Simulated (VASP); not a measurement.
# ReBi (F-43m) in VASP: notebook

Aim: see how the results for ReBi move with the level of theory and the settings. Levels: PBE, RPBE. Tasks: single point.

Program: VASP 6.6.1. These are calculated values, not measurements. Logs are shortened: lines on timing, memory, paths and dates and some standing lists are left out, and cuts for length are marked.

### 1 The cell of the first run

The structure is cubic, space group F-43m (No. 216). The conventional cell has a = 6.135 Å, b = 6.135 Å, c = 6.135 Å, α = 90.00°, β = 90.00°, γ = 90.00°. Re (site symmetry -43m) has 4 Bi at 2.66 Å within 3.5 Å. Within 3.5 Å of Bi (site symmetry -43m) lie 4 Re at 2.66 Å.

### 2 Single point, PBE (volume scaled by 0.960)

The input, INCAR:

```
SYSTEM = ReBi
PREC = Accurate ; ENCUT = 520
EDIFF = 1E-6 ; ISMEAR = 0
SIGMA = 0.05 ; LREAL = .FALSE.
LASPH = .TRUE. ; NELM = 100
ALGO = Fast ; ISIF = 2
LWAVE = .FALSE. ; LCHARG = .FALSE.
GGA = PE ; NBANDS = 18
```

The input, KPOINTS:

```
regular mesh
0
G
  10 10 10
  0 0 0
```

The input, POSCAR:

```
ReBi
1.0
    0.0000000000      3.0677291935      3.0677291935
    3.0677291935      0.0000000000      3.0677291935
    3.0677291935      3.0677291935      0.0000000000
Re Bi
1 1
Direct
    0.0000000000      0.0000000000      0.0000000000
    0.2500000000      0.2500000000      0.2500000000
```

Potentials or basis: VASP PAW PBE potentials, release 64 (Re, Bi_d).

On the command line:

```console
> cat potpaw_PBE.64/Re/POTCAR potpaw_PBE.64/Bi_d/POTCAR > POTCAR
> mpirun -np 1 vasp_std > vasp.out
```

OUTCAR:

```text
SYSTEM = ReBi
   PREC = Accurate
   ENCUT = 520
   EDIFF = 1E-6
   ISMEAR = 0
   LREAL = .FALSE.
   LASPH = .TRUE.
   NELM = 100
   ISIF = 2
   GGA = PE

 ion  position               nearest neighbor table
   1  0.000  0.000  0.000-   2 2.66   2 2.66   2 2.66   2 2.66
   2  0.250  0.250  0.250-   1 2.66   1 2.66   1 2.66   1 2.66

  LATTYP: Found a face centered cubic cell.
 ALAT       =     6.1354583870

  Lattice vectors:

 A1 = (   0.0000000000,   3.0677291935,   3.0677291935)
 A2 = (   3.0677291935,   0.0000000000,   3.0677291935)
 A3 = (   3.0677291935,   3.0677291935,   0.0000000000)

Analysis of symmetry for initial positions (statically):
=====================================================================
 Subroutine PRICEL returns:
 Original cell was already a primitive cell.

 Routine SETGRP: Setting up the symmetry group for a
 face centered cubic supercell.

 Subroutine GETGRP returns: Found 24 space group operations
 (whereof 24 operations were pure point group operations)
 out of a pool of 48 trial point group operations.

The static configuration has the point symmetry T_d .

Analysis of symmetry for dynamics (positions and initial velocities):
=====================================================================
 Subroutine PRICEL returns:
 Original cell was already a primitive cell.

 Routine SETGRP: Setting up the symmetry group for a
 face centered cubic supercell.

 Subroutine GETGRP returns: Found 24 space group operations
 (whereof 24 operations were pure point group operations)
 out of a pool of 48 trial point group operations.

The dynamic configuration has the point symmetry T_d .

 Subroutine INISYM returns: Found 24 space group operations
 (whereof 24 operations are pure point group operations),
 and found     1 'primitive' translations

----------------------------------------------------------------------------------------

                                     Primitive cell

  volume of cell :      57.7406

  direct lattice vectors                    reciprocal lattice vectors
     0.000000000  3.067729193  3.067729193    -0.162987007  0.162987007  0.162987007
     3.067729193  0.000000000  3.067729193     0.162987007 -0.162987007  0.162987007
     3.067729193  3.067729193  0.000000000     0.162987007  0.162987007 -0.162987007

  length of vectors
[... 73 lines left out ...]
   PREC   = accura    normal or accurate (medium, high low for compatibility)
   ISTART =      0    job   : 0-new  1-cont  2-samecut
   ICHARG =      2    charge: 1-file 2-atom 10-const
   ISPIN  =      1    spin polarized calculation?
   LNONCOLLINEAR =      F non collinear calculations
   LSORBIT =      F    spin-orbit coupling
   LASPH  =      T    aspherical Exc in radial PAW
   ENCUT  =  520.0 eV  38.22 Ry    6.18 a.u.   8.07  8.07  8.07*2*pi/ulx,y,z
   NELM   =    100;   NELMIN=  2; NELMDL= -5     # of ELM steps
   EDIFF  = 0.1E-05   stopping-criterion for ELM
   LREAL  =      F    real-space projection
   EDIFFG = 0.1E-04   stopping-criterion for IOM
   NSW    =      0    number of steps for IOM
   IBRION =     -1    ionic relax: 0-MD 1-quasi-New 2-CG
   NFREE  =      0    steps in history (QN), initial steepest desc. (CG)
   ISIF   =      2    stress and relaxation
   ISYM   =      2    0-nonsym 1-usesym 2-fastsym
   POTIM  = 0.5000    time-step for ionic-motion
   TEBEG  =    0.0;   TEEND  =   0.0 temperature during run
   PSTRESS=    0.0 pullay stress
   NELECT =      22.0000    total number of electrons
   NUPDOWN=      -1.0000    fix difference up-down
   EMIN   =  10.00;   EMAX   =-10.00  energy-range for DOS
   EFERMI =   0.00;   METHOD = LEGACY
   ISMEAR =     0;   SIGMA  =   0.05  broadening in eV -4-tet -1-fermi 0-gaus
   EFERMI_NEDOS =   21; number of points for ismear=-14 and -15
   IALGO  =     68    algorithm
   IMIX   =      4    mixing-type and parameters
     AMIX     =   0.40;   BMIX     =  1.00
     AMIX_MAG =   1.60;   BMIX_MAG =  1.00
  volume/ion in A,a.u.               =      28.87       194.83
  Fermi-wavevector in a.u.,A,eV,Ry     =   1.186831  2.242784 19.164713  1.408567
  Thomas-Fermi vector in A             =   2.322995
   LORBIT       =      0    0 simple, 1 ext, 2 COOP (PROOUT), +10 PAW based schemes
   GGA     = PE    functional components
   LHFCALC =     F    Hartree Fock is set to
   AEXX    =    0.0000 exact exchange contribution
   IVDW    =     0    specifies the selected vdW correction
   LEPSILON=     F    determine dielectric tensor
   LRPA    =     F    only Hartree local field effects (RPA)
 non-spin polarized calculation
 RMM-DIIS sequential band-by-band and
 Gauss-broadening in eV      SIGMA  =   0.05
  energy-cutoff  :      520.00
  volume of cell :       57.74
 maximum number of plane-waves:      1588
   NGX = 17   NGY = 17   NGZ = 17

 number of electron      21.9999994 magnetization

 Free energy of the ion-electron system (eV)
  ---------------------------------------------------
  ext. energy  EPLUGINS =         0.00000000
  ---------------------------------------------------
  free energy    TOTEN  =       -12.26259729 eV

  energy without entropy =      -12.25655348  energy(sigma->0) =      -12.25957539

 E-fermi :   4.7716     XC(G=0):  -9.9994

 val. band max:        4.7660642647   @ k =   0.5000   0.5000   0.0000
 cond. band min:       4.7796414503   @ k =   0.5000   0.4000   0.0000
 fundamental gap:      0.0135771855
 Fermi energy:         4.7716060452

 k-point     1 :       0.0000    0.0000    0.0000
  band No.  band energies     occupation
      1     -17.3542      2.00000
      2     -17.3542      2.00000
      3     -17.3542      2.00000
      4     -17.3066      2.00000
      5     -17.3066      2.00000
      6      -6.9369      2.00000
[... 481 lines left out ...]
      5     -17.2946      2.00000
      6      -5.9211      2.00000
[... 10 lines left out ...]
     17      14.8079      0.00000
     18      15.7680      0.00000

 [... further k-points ...]
[... 5 lines left out ...]
  --------------------------------------------------------------------------------------
  -------------------------------------------------------------------------------------
  Total        1.3104664      1.3104664      1.3104664      0.0000000      0.0000000      0.0000000
  in kB       36.3626413     36.3626413     36.3626413      0.0000000      0.0000000      0.0000000
  external PRESSURE =      36.3626413 kB  Pullay stress =       0.0000000 kB

 VOLUME and BASIS-vectors are now :
 -----------------------------------------------------------------------------
  energy-cutoff  :      520.00
  volume of cell :       57.74
      direct lattice vectors                 reciprocal lattice vectors
     0.000000000  3.067729193  3.067729193    -0.162987007  0.162987007  0.162987007
     3.067729193  0.000000000  3.067729193     0.162987007 -0.162987007  0.162987007
     3.067729193  3.067729193  0.000000000     0.162987007  0.162987007 -0.162987007

 POSITION                                       TOTAL-FORCE (eV/Angst)
 -----------------------------------------------------------------------------------
      0.00000      0.00000      0.00000         0.000000     -0.000000     -0.000000
      1.53386      1.53386      1.53386        -0.000000      0.000000      0.000000
 -----------------------------------------------------------------------------------
    total drift:                                0.000000      0.000000     -0.000000

  FREE ENERGIE OF THE ION-ELECTRON SYSTEM (eV)
  ---------------------------------------------------
  free  energy   TOTEN  =       -12.2625972915 eV

  energy  without entropy=      -12.2565534812  energy(sigma->0) =      -12.25957539
```

stdout:

```text
POSCAR found type information on POSCAR ReBi
 POSCAR found :  2 types and       2 ions
 scaLAPACK will be used
 LDA part: xc-table for (Slater+PW92), standard interpolation
 POSCAR, INCAR and KPOINTS ok, starting setup
 FFT: planning ... GRIDC
 FFT: planning ... GRID_SOFT
 FFT: planning ... GRID
 WAVECAR not read
 entering main loop
```

It took 82 s on 1 thread of Intel Xeon Platinum 8259CL at 2.50GHz (Skylake/Cascade Lake), shared host; peak memory 0.21 GiB.

What came out:

| Item | Value |
| --- | --- |
| Free energy | -12.2626 eV |
| Pressure | 3.6 GPa |

Levels at points of the mesh, in eV from the Fermi level:
```
           k point  band 7  band 8  band 9  band 10  band 11  band 12  band 13  band 14  band 15  band 16
(0.00, 0.00, 0.00)   -2.62   -2.62   -2.62    -0.18    -0.18     2.53     6.06     6.06     6.06     7.13
(0.50, 0.00, 0.00)   -4.07   -2.31   -2.31    -0.04    -0.04    -0.01     3.33     3.33     4.25     8.49
(0.50, 0.50, 0.00)   -4.47   -1.46   -1.46    -0.75    -0.09    -0.01     0.95     0.95     5.89     6.37
```

Caveat: the cell differs from its parent crystal (volume scaled by 0.960); spin-orbit coupling is left out, which moves the levels of the heavy elements.

### 3 Single point, PBE (volume scaled by 0.980)

The input, INCAR:

```
ALGO = Normal
EDIFF = 1E-7
ENCUT = 520
GGA = PE
ISIF = 2
ISMEAR = 0
LASPH = True
LCHARG = False
LREAL = False
LWAVE = False
NBANDS = 18
NELM = 60
PREC = Accurate
SIGMA = 0.05
```

The input, KPOINTS:

```
k-points
0
Gamma
  10 10 10
```

The input, POSCAR:

```
ReBi
1.0
    0.0000000000      3.0888866152      3.0888866152
    3.0888866152      0.0000000000      3.0888866152
    3.0888866152      3.0888866152      0.0000000000
Re Bi
1 1
Direct
    0.0000000000      0.0000000000      0.0000000000
    0.2500000000      0.2500000000      0.2500000000
```

Potentials or basis: VASP PAW PBE potentials, release 64 (Re, Bi_d).

On the command line:

```console
> cat potpaw_PBE.64/Re/POTCAR potpaw_PBE.64/Bi_d/POTCAR > POTCAR
> mpirun -np 1 vasp_std > vasp.out
```

OUTCAR:

```text
EDIFF = 1E-7
   ENCUT = 520
   GGA = PE
   ISIF = 2
   ISMEAR = 0
   LASPH = True
   LREAL = False
   NELM = 60
   PREC = Accurate

 ion  position               nearest neighbor table
   1  0.000  0.000  0.000-   2 2.68   2 2.68   2 2.68   2 2.68
   2  0.250  0.250  0.250-   1 2.68   1 2.68   1 2.68   1 2.68

  LATTYP: Found a face centered cubic cell.
 ALAT       =     6.1777732304

  Lattice vectors:

 A1 = (   0.0000000000,   3.0888866152,   3.0888866152)
 A2 = (   3.0888866152,   0.0000000000,   3.0888866152)
[... 189 lines left out ...]
      5     -17.4824      2.00000
      6      -7.0314      2.00000
[... 481 lines left out ...]
      5     -17.4713      2.00000
      6      -6.0555      2.00000
[... 10 lines left out ...]
     17      14.4478      0.00000
     18      15.4077      0.00000

 [... further k-points ...]
[... 5 lines left out ...]
  --------------------------------------------------------------------------------------
  -------------------------------------------------------------------------------------
  Total        0.6268759      0.6268759      0.6268759     -0.0000000     -0.0000000     -0.0000000
  in kB       17.0394776     17.0394776     17.0394776     -0.0000000     -0.0000000     -0.0000000
  external PRESSURE =      17.0394776 kB  Pullay stress =       0.0000000 kB

 VOLUME and BASIS-vectors are now :
 -----------------------------------------------------------------------------
  energy-cutoff  :      520.00
  volume of cell :       58.94
      direct lattice vectors                 reciprocal lattice vectors
     0.000000000  3.088886615  3.088886615    -0.161870623  0.161870623  0.161870623
     3.088886615  0.000000000  3.088886615     0.161870623 -0.161870623  0.161870623
     3.088886615  3.088886615  0.000000000     0.161870623  0.161870623 -0.161870623

 POSITION                                       TOTAL-FORCE (eV/Angst)
 -----------------------------------------------------------------------------------
      0.00000      0.00000      0.00000        -0.000000     -0.000000     -0.000000
      1.54444      1.54444      1.54444         0.000000      0.000000      0.000000
 -----------------------------------------------------------------------------------
    total drift:                                0.000000      0.000000     -0.000000

  FREE ENERGIE OF THE ION-ELECTRON SYSTEM (eV)
  ---------------------------------------------------
  free  energy   TOTEN  =       -12.2830007822 eV

  energy  without entropy=      -12.2766035345  energy(sigma->0) =      -12.27980216
```

OSZICAR:

```text
N       E                     dE             d eps       ncg     rms          rms(c)
DAV:   1     0.154715250174E+03    0.15472E+03   -0.11668E+04  2592   0.140E+03
DAV:   2    -0.130910579251E+01   -0.15602E+03   -0.15156E+03  2574   0.454E+02
DAV:   3    -0.122504658774E+02   -0.10941E+02   -0.10823E+02  2804   0.116E+02
DAV:   4    -0.124967827855E+02   -0.24632E+00   -0.24588E+00  2808   0.148E+01
DAV:   5    -0.125101357917E+02   -0.13353E-01   -0.13351E-01  2854   0.278E+00    0.143E+01
DAV:   6    -0.123273974226E+02    0.18274E+00   -0.11363E+00  3240   0.147E+01    0.496E+00
DAV:   7    -0.122947887799E+02    0.32609E-01   -0.21387E-01  3216   0.666E+00    0.383E+00
DAV:   8    -0.122827558320E+02    0.12033E-01   -0.47544E-02  3000   0.329E+00    0.169E-01
DAV:   9    -0.122829216866E+02   -0.16585E-03   -0.20005E-03  2744   0.514E-01    0.534E-02
DAV:  10    -0.122829780467E+02   -0.56360E-04   -0.56873E-05  2160   0.607E-02    0.318E-02
DAV:  11    -0.122829995418E+02   -0.21495E-04   -0.34419E-05  2472   0.819E-02    0.573E-03
DAV:  12    -0.122830005495E+02   -0.10077E-05   -0.20142E-06  2656   0.151E-02    0.800E-04
DAV:  13    -0.122830007927E+02   -0.24320E-06   -0.11662E-07  2040   0.311E-03    0.463E-04
DAV:  14    -0.122830007822E+02    0.10443E-07   -0.36054E-08  1696   0.289E-03
   1 F= -.12283001E+02 E0= -.12279802E+02  d E =-.639725E-02
```

Wall time 50 s (1 thread of Intel Xeon Platinum 8259CL at 2.50GHz (Skylake/Cascade Lake), shared host); peak memory 0.2 GiB.

Results:

```yaml
Free_energy: -12.2830 eV
Pressure: 1.7 GPa
Band_gap_on_the_k_mesh: zero (filled and empty bands touch)
```

Levels at points of the mesh, in eV from the Fermi level:
| k point | band 9 | band 10 | band 11 | band 12 | band 13 | band 14 |
| --- | --- | --- | --- | --- | --- | --- |
| (0.00, 0.00, 0.00) | -2.57 | -0.17 | -0.17 | 2.42 | 5.90 | 5.90 |
| (0.50, 0.00, 0.00) | -2.26 | -0.04 | -0.04 | -0.02 | 3.26 | 3.26 |
| (0.50, 0.50, 0.00) | -1.45 | -0.71 | -0.10 | 0.00 | 0.94 | 0.94 |

Caveat: the cell differs from its parent crystal (volume scaled by 0.980); spin-orbit coupling is left out, which moves the levels of the heavy elements.

### 4 Single point, PBE

This run uses another cell than the first one, of 30.07 Å³/atom, 1.042 times its volume.

The input, INCAR:

```
SYSTEM = ReBi
PREC = Accurate
ENCUT = 520
EDIFF = 1E-6
ISMEAR = 0
SIGMA = 0.05
LREAL = .False.
LASPH = .True.
NELM = 60
ALGO = Normal
ISIF = 2
LWAVE = .False.
LCHARG = .False.
GGA = PE
NBANDS = 18
```

The input, KPOINTS:

```
Automatic mesh
0
Gamma
  10 10 10
  0 0 0
```

The input, POSCAR:

```
ReBi
1.0
    0.0000000000      3.1097581038      3.1097581038
    3.1097581038      0.0000000000      3.1097581038
    3.1097581038      3.1097581038      0.0000000000
Re Bi
1 1
Direct
    0.0000000000      0.0000000000      0.0000000000
    0.2500000000      0.2500000000      0.2500000000
```

On the command line:

```console
> cat potpaw_PBE.64/Re/POTCAR potpaw_PBE.64/Bi_d/POTCAR > POTCAR
> mpirun -np 1 vasp_std > vasp.out
```

Run time: 82 s. Hardware: 1 thread of Intel Xeon Platinum 8259CL at 2.50GHz (Skylake/Cascade Lake), shared host; peak memory 0.23 GiB.

It converged, with:

| Property | Result |
| --- | --- |
| Free energy | -12.2897 eV |
| Pressure | 0.0 GPa |
| Band gap on the k mesh | zero (band 11 reaches 4.40 eV, above the bottom of band 12 at 4.39 eV) |

Levels at points of the mesh, in eV from the Fermi level:
| k point | band 9 | band 10 | band 11 | band 12 | band 13 | band 14 |
| --- | --- | --- | --- | --- | --- | --- |
| (0.00, 0.00, 0.00) | -2.52 | -0.17 | -0.17 | 2.30 | 5.75 | 5.75 |
| (0.50, 0.00, 0.00) | -2.22 | -0.04 | -0.04 | -0.02 | 3.18 | 3.18 |
| (0.50, 0.50, 0.00) | -1.44 | -0.67 | -0.12 | 0.01 | 0.93 | 0.93 |

Caveat: spin-orbit coupling is left out, which moves the levels of the heavy elements.

[end of part 1 of 2]
